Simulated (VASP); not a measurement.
# Cd2Br (Fd-3m) in VASP: single point with PBE

Aim: the single point of Cd2Br with PBE.

Everything below comes from runs of VASP 6.6.1. Logs are shortened: lines on timing, memory, paths and dates and some standing lists are left out, and cuts for length are marked.

## Step 1: The cell of the first run

The structure is cubic, space group Fd-3m (No. 227). The conventional cell has a = 8.547 Å, b = 8.547 Å, c = 8.547 Å, α = 90.00°, β = 90.00°, γ = 90.00°. Within 4.0 Å of Cd (site symmetry -3m) lie 6 Cd at 3.02 Å and 6 Br at 3.54 Å. Within 4.7 Å of Br (site symmetry -43m) lie 12 Cd at 3.54 Å and 4 Br at 3.70 Å.

## Step 2: Single point, PBE

INCAR

```
PREC = Accurate
ENCUT = 500
EDIFF = 1E-6
ISMEAR = 0
SIGMA = 0.1
LREAL = F
LASPH = T
NELM = 120
ALGO = Normal
ISIF = 2
LWAVE = F
LCHARG = T
GGA = PE
LELF = T
LVHAR = T
NBANDS = 40
GGA_COMPAT = F
```

KPOINTS

```
regular mesh
0
Gamma
  4 4 4
```

POSCAR

```
Cd2Br
1.0
    0.0000000000      4.2734674787      4.2734674787
    4.2734674787      0.0000000000      4.2734674787
    4.2734674787      4.2734674787      0.0000000000
Cd Br
4 2
Direct
    0.6250000000      0.6250000000      0.6250000000
    0.1250000000      0.6250000000      0.6250000000
    0.6250000000      0.6250000000      0.1250000000
    0.6250000000      0.1250000000      0.6250000000
    0.0000000000      0.0000000000      0.0000000000
    0.2500000000      0.2500000000      0.2500000000
```

Potentials or basis: VASP PAW PBE potentials, release 64 (Cd, Br).

Started as:

```
$ cat potpaw_PBE.64/Cd/POTCAR potpaw_PBE.64/Br/POTCAR > POTCAR
$ mpirun -np 1 vasp_std > vasp.out
```

OUTCAR:

```text
PREC = Accurate
   ENCUT = 500
   EDIFF = 1E-6
   ISMEAR = 0
   LREAL = F
   LASPH = T
   NELM = 120
   ISIF = 2
   GGA = PE

 ion  position               nearest neighbor table
   1  0.625  0.625  0.625-   2 3.02   3 3.02   4 3.02   3 3.02   4 3.02   2 3.02
   2  0.125  0.625  0.625-   1 3.02   3 3.02   4 3.02   1 3.02   3 3.02   4 3.02
   3  0.625  0.625  0.125-   1 3.02   1 3.02   2 3.02   4 3.02   4 3.02   2 3.02
   4  0.625  0.125  0.625-   1 3.02   3 3.02   1 3.02   2 3.02   3 3.02   2 3.02
   5  0.000  0.000  0.000-
   6  0.250  0.250  0.250-

  LATTYP: Found a face centered cubic cell.
 ALAT       =     8.5469349574

  Lattice vectors:

 A1 = (   0.0000000000,   4.2734674787,   4.2734674787)
 A2 = (   4.2734674787,   0.0000000000,   4.2734674787)
 A3 = (   4.2734674787,   4.2734674787,   0.0000000000)

Analysis of symmetry for initial positions (statically):
=====================================================================
 Subroutine PRICEL returns:
 Original cell was already a primitive cell.

 Routine SETGRP: Setting up the symmetry group for a
 face centered cubic supercell.

 Subroutine GETGRP returns: Found 48 space group operations
 (whereof 24 operations were pure point group operations)
 out of a pool of 48 trial point group operations.

The static configuration has the point symmetry T_d .
 The point group associated with its full space group is O_h .

Analysis of symmetry for dynamics (positions and initial velocities):
=====================================================================
 Subroutine PRICEL returns:
 Original cell was already a primitive cell.

 Routine SETGRP: Setting up the symmetry group for a
 face centered cubic supercell.

 Subroutine GETGRP returns: Found 48 space group operations
 (whereof 24 operations were pure point group operations)
 out of a pool of 48 trial point group operations.

The dynamic configuration has the point symmetry T_d .
 The point group associated with its full space group is O_h .

 Subroutine INISYM returns: Found 48 space group operations
 (whereof 24 operations are pure point group operations),
 and found     1 'primitive' translations

----------------------------------------------------------------------------------------

                                     Primitive cell

  volume of cell :     156.0886

  direct lattice vectors                    reciprocal lattice vectors
     0.000000000  4.273467479  4.273467479    -0.117001007  0.117001007  0.117001007
     4.273467479  0.000000000  4.273467479     0.117001007 -0.117001007  0.117001007
     4.273467479  4.273467479  0.000000000     0.117001007  0.117001007 -0.117001007

  length of vectors
     6.043595667  6.043595667  6.043595667     0.202651689  0.202651689  0.202651689

  position of ions in fractional coordinates (direct lattice)
     0.625000000  0.625000000  0.625000000
     0.125000000  0.625000000  0.625000000
     0.625000000  0.625000000  0.125000000
     0.625000000  0.125000000  0.625000000
     0.000000000  0.000000000  0.000000000
     0.250000000  0.250000000  0.250000000

  ion indices of the primitive-cell ions
   primitive index   ion index
                 1           1
                 2           2
                 3           3
                 4           4
                 5           5
                 6           6

----------------------------------------------------------------------------------------

 KPOINTS: regular mesh

Automatic generation of k-mesh.
 Grid dimensions read from file:
 generate k-points for:    4    4    4

 Generating k-lattice:

  Cartesian coordinates                     Fractional coordinates (reciprocal lattice)
    -0.029250252  0.029250252  0.029250252     0.250000000  0.000000000  0.000000000
     0.029250252 -0.029250252  0.029250252     0.000000000  0.250000000  0.000000000
     0.029250252  0.029250252 -0.029250252     0.000000000  0.000000000  0.250000000

  Length of vectors
     0.050662922  0.050662922  0.050662922

  Shift w.r.t. Gamma in fractional coordinates (k-lattice)
     0.000000000  0.000000000  0.000000000

 Subroutine IBZKPT returns following result:
 ===========================================

 Found      8 irreducible k-points:

 Following reciprocal coordinates:
            Coordinates               Weight
  0.000000  0.000000  0.000000      1.000000
  0.250000  0.000000  0.000000      8.000000
  0.500000  0.000000  0.000000      4.000000
  0.250000  0.250000  0.000000      6.000000
  0.500000  0.250000  0.000000     24.000000
 -0.250000  0.250000  0.000000     12.000000
  0.500000  0.500000  0.000000      3.000000
 -0.250000  0.500000  0.250000      6.000000
   k-points           NKPTS =      8   k-points in BZ     NKDIM =      8   number of bands    NBANDS=     40
   number of dos      NEDOS =    301   number of ions     NIONS =      6
   total plane-waves  NPLWV = 110592
   dimension x,y,z NGX =    48 NGY =   48 NGZ =   48
   dimension x,y,z NGXF=    96 NGYF=   96 NGZF=   96
   ions per type =               4   2
   NGX,Y,Z   is equivalent  to a cutoff of  13.20, 13.20, 13.20 a.u.
   NGXF,Y,Z  is equivalent  to a cutoff of  26.41, 26.41, 26.41 a.u.
 SYSTEM =  unknown system
   PREC   = accura    normal or accurate (medium, high low for compatibility)
   ISTART =      0    job   : 0-new  1-cont  2-samecut
   ICHARG =      2    charge: 1-file 2-atom 10-const
   ISPIN  =      1    spin polarized calculation?
   LNONCOLLINEAR =      F non collinear calculations
   LSORBIT =      F    spin-orbit coupling
   LASPH  =      T    aspherical Exc in radial PAW
   ENCUT  =  500.0 eV  36.75 Ry    6.06 a.u.  11.02 11.02 11.02*2*pi/ulx,y,z
   NELM   =    120;   NELMIN=  2; NELMDL= -5     # of ELM steps
   EDIFF  = 0.1E-05   stopping-criterion for ELM
   LREAL  =      F    real-space projection
   EDIFFG = 0.1E-04   stopping-criterion for IOM
   NSW    =      0    number of steps for IOM
   IBRION =     -1    ionic relax: 0-MD 1-quasi-New 2-CG
   NFREE  =      0    steps in history (QN), initial steepest desc. (CG)
   ISIF   =      2    stress and relaxation
   ISYM   =      2    0-nonsym 1-usesym 2-fastsym
   POTIM  = 0.5000    time-step for ionic-motion
   TEBEG  =    0.0;   TEEND  =   0.0 temperature during run
   PSTRESS=    0.0 pullay stress
   NELECT =      62.0000    total number of electrons
   NUPDOWN=      -1.0000    fix difference up-down
   EMIN   =  10.00;   EMAX   =-10.00  energy-range for DOS
   EFERMI =   0.00;   METHOD = LEGACY
   ISMEAR =     0;   SIGMA  =   0.10  broadening in eV -4-tet -1-fermi 0-gaus
   EFERMI_NEDOS =   21; number of points for ismear=-14 and -15
   IALGO  =     38    algorithm
   IMIX   =      4    mixing-type and parameters
     AMIX     =   0.40;   BMIX     =  1.00
     AMIX_MAG =   1.60;   BMIX_MAG =  1.00
  volume/ion in A,a.u.               =      26.01       175.56
  Fermi-wavevector in a.u.,A,eV,Ry     =   1.203414  2.274122 19.704023  1.448205
  Thomas-Fermi vector in A             =   2.339168
   LORBIT       =      0    0 simple, 1 ext, 2 COOP (PROOUT), +10 PAW based schemes
   GGA     = PE    functional components
   LHFCALC =     F    Hartree Fock is set to
   AEXX    =    0.0000 exact exchange contribution
   IVDW    =     0    specifies the selected vdW correction
   LEPSILON=     F    determine dielectric tensor
   LRPA    =     F    only Hartree local field effects (RPA)
 non-spin polarized calculation
 Gauss-broadening in eV      SIGMA  =   0.10
  energy-cutoff  :      500.00
  volume of cell :      156.09
 maximum number of plane-waves:      3996
 NGX is ok and might be reduce to    48

 number of electron      61.9999986 magnetization

 Free energy of the ion-electron system (eV)
  ---------------------------------------------------
  ext. energy  EPLUGINS =         0.00000000
  ---------------------------------------------------
  free energy    TOTEN  =        -6.87817233 eV

  energy without entropy =       -6.85151481  energy(sigma->0) =       -6.86484357

 E-fermi :   2.0431     XC(G=0):  -9.7495

 val. band max:        2.0338583507   @ k =  -0.2500   0.5000   0.2500
 cond. band min:       2.1016258125   @ k =   0.2500   0.0000   0.0000
 fundamental gap:      0.0677674618
 Fermi energy:         2.0431494791

 k-point     1 :       0.0000    0.0000    0.0000
  band No.  band energies     occupation
      1     -12.8755      2.00000
      2     -12.3055      2.00000
      3      -7.8917      2.00000
      4      -7.4001      2.00000
      5      -7.4001      2.00000
      6      -7.4001      2.00000
[... 32 lines left out ...]
     39       9.8942      0.00000
     40      12.3134      0.00000

 k-point     2 :       0.2500    0.0000    0.0000
  band No.  band energies     occupation
      1     -12.8096      2.00000
      2     -12.3697      2.00000
      3      -7.7586      2.00000
      4      -7.3502      2.00000
      5      -7.3283      2.00000
      6      -7.3283      2.00000
[... 32 lines left out ...]
     39       9.9318      0.00000
     40       9.9318      0.00000

 k-point     3 :       0.5000    0.0000    0.0000
  band No.  band energies     occupation
      1     -12.7190      2.00000
      2     -12.4575      2.00000
      3      -7.6210      2.00000
      4      -7.2946      2.00000
      5      -7.2946      2.00000
      6      -7.2078      2.00000
[... 32 lines left out ...]
     39       8.3227      0.00000
     40       8.6661      0.00000

 k-point     4 :       0.2500    0.2500    0.0000
  band No.  band energies     occupation
      1     -12.7856      2.00000
      2     -12.3929      2.00000
      3      -7.6974      2.00000
      4      -7.3594      2.00000
      5      -7.2581      2.00000
      6      -7.2581      2.00000
[... 32 lines left out ...]
     39       9.4483      0.00000
     40      10.6338      0.00000

 k-point     5 :       0.5000    0.2500    0.0000
  band No.  band energies     occupation
      1     -12.6816      2.00000
      2     -12.4935      2.00000
      3      -7.4995      2.00000
      4      -7.2708      2.00000
      5      -7.2420      2.00000
      6      -7.1660      2.00000
[... 32 lines left out ...]
     39       8.1754      0.00000
     40       8.2110      0.00000

 k-point     6 :      -0.2500    0.2500    0.0000
  band No.  band energies     occupation
      1     -12.7231      2.00000
      2     -12.4532      2.00000
      3      -7.5788      2.00000
      4      -7.2967      2.00000
      5      -7.2745      2.00000
      6      -7.1623      2.00000
[... 32 lines left out ...]
     39       7.7884      0.00000
     40       9.6203      0.00000

 k-point     7 :       0.5000    0.5000    0.0000
  band No.  band energies     occupation
      1     -12.5871      2.00000
      2     -12.5871      2.00000
      3      -7.3622      2.00000
      4      -7.3622      2.00000
      5      -7.0795      2.00000
      6      -7.0795      2.00000
[... 32 lines left out ...]
     39       7.7299      0.00000
     40       7.7299      0.00000

 k-point     8 :      -0.2500    0.5000    0.2500
  band No.  band energies     occupation
      1     -12.5868      2.00000
      2     -12.5868      2.00000
      3      -7.2706      2.00000
      4      -7.2706      2.00000
      5      -7.2246      2.00000
      6      -7.2246      2.00000
[... 32 lines left out ...]
     39       8.5341      0.00000
     40       8.5341      0.00000

------------------------ aborting loop because EDIFF is reached ----------------------------------------

  FORCE on cell =-STRESS in cart. coord.  units (eV):
  Direction    XX          YY          ZZ          XY          YZ          ZX
  --------------------------------------------------------------------------------------
  -------------------------------------------------------------------------------------
  Total        0.8521218      0.8521218      0.8521218     -0.0000000      0.0000000     -0.0000000
  in kB        8.7466365      8.7466365      8.7466365     -0.0000000      0.0000000     -0.0000000
  external PRESSURE =       8.7466365 kB  Pullay stress =       0.0000000 kB

 VOLUME and BASIS-vectors are now :
 -----------------------------------------------------------------------------
  energy-cutoff  :      500.00
  volume of cell :      156.09
      direct lattice vectors                 reciprocal lattice vectors
     0.000000000  4.273467479  4.273467479    -0.117001007  0.117001007  0.117001007
     4.273467479  0.000000000  4.273467479     0.117001007 -0.117001007  0.117001007
     4.273467479  4.273467479  0.000000000     0.117001007  0.117001007 -0.117001007

 POSITION                                       TOTAL-FORCE (eV/Angst)
 -----------------------------------------------------------------------------------
      5.34183      5.34183      5.34183        -0.000000     -0.000000      0.000000
      5.34183      3.20510      3.20510        -0.000000     -0.000000      0.000000
      3.20510      3.20510      5.34183        -0.000000     -0.000000      0.000000
      3.20510      5.34183      3.20510        -0.000000     -0.000000      0.000000
      0.00000      0.00000      0.00000         0.000000     -0.000000     -0.000000
      2.13673      2.13673      2.13673         0.000000      0.000000      0.000000
 -----------------------------------------------------------------------------------
    total drift:                                0.000000      0.000000     -0.000000

  FREE ENERGIE OF THE ION-ELECTRON SYSTEM (eV)
  ---------------------------------------------------
  free  energy   TOTEN  =        -6.8781723251 eV

  energy  without entropy=       -6.8515148085  energy(sigma->0) =       -6.86484357
```

It took 56 s on 1 thread of Intel Xeon Platinum 8488C (Sapphire Rapids), shared host; peak memory 0.32 GiB.

What came out:

```
Free energy            : -6.8782 eV
Pressure               : 0.9 GPa
Band gap on the k mesh : zero (bands 31 and 32 overlap by 0.84 eV)
```

The gap in the log of VASP goes by the Fermi energy; the results here count the filled bands.